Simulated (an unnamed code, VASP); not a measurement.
## CaB6: VASP beside the unnamed code

```
CELL_PARAMETERS angstrom
4.13667 0.00000 0.00000
0.00000 4.13667 0.00000
0.00000 0.00000 4.13667
ATOMIC_POSITIONS crystal
Ca 0.50000 0.50000 0.50000
B 0.00000 0.00000 0.29809
B 0.00000 0.00000 0.70191
B 0.29809 0.00000 0.00000
B 0.70191 0.00000 0.00000
B 0.00000 0.29809 0.00000
B 0.00000 0.70191 0.00000
```

Alike in both runs: functional r2SCAN; k mesh 8 × 8 × 8; occupations gaussian, width 0.01 eV; no spin polarisation.

The unnamed code relaxed the structure, and its values are those at the end. VASP's run is a single point on that final structure, the one shown.

|  | VASP | unnamed code |
| --- | --- | --- |
| version | VASP 6.6.1 | unnamed code |
| potentials or method | VASP PAW PBE potentials, release 64 (Ca_sv, B) | scalar-relativistic, plane waves, PAW |
| plane-wave cutoff (eV) | 520 | 500 |
| valence electrons in the cell | 28 | 28 |

|  | VASP | unnamed code | unnamed code less VASP |
| --- | --- | --- | --- |
| gap on the k mesh at the Fermi level (eV) | 0.07 | 0.07 | 0.000 |
| least direct gap on the mesh (eV) | 0.07 | 0.07 | +0.004 |
| pressure (GPa) | 0.3 | 0.0 | -0.28 |
| rms of the force components (eV/Å) | 0.015 | 0.001 | -0.0138 |

VASP's potentials were made for PBE, not for r2SCAN.

How long it took:

|  | VASP | unnamed code |
| --- | --- | --- |
| wall time | not given | 21 s |
| run on | 1 core | 4 threads |
| processor | Intel Xeon 8259CL | Intel Xeon at 2.5 GHz (Skylake/Cascade Lake) |
| launch command | `mpirun -np 1 vasp_std > vasp.out` | `dft run input.yaml --threads 4 --pin off --max-ram 10240MiB --backend cpu --events-out ev --progress --plain --runs-dir out` |

Each time is that of a single run on a shared host, so it is rough. The unnamed code's time covers its whole relaxation, of 4 steps. The unnamed code was a development build.
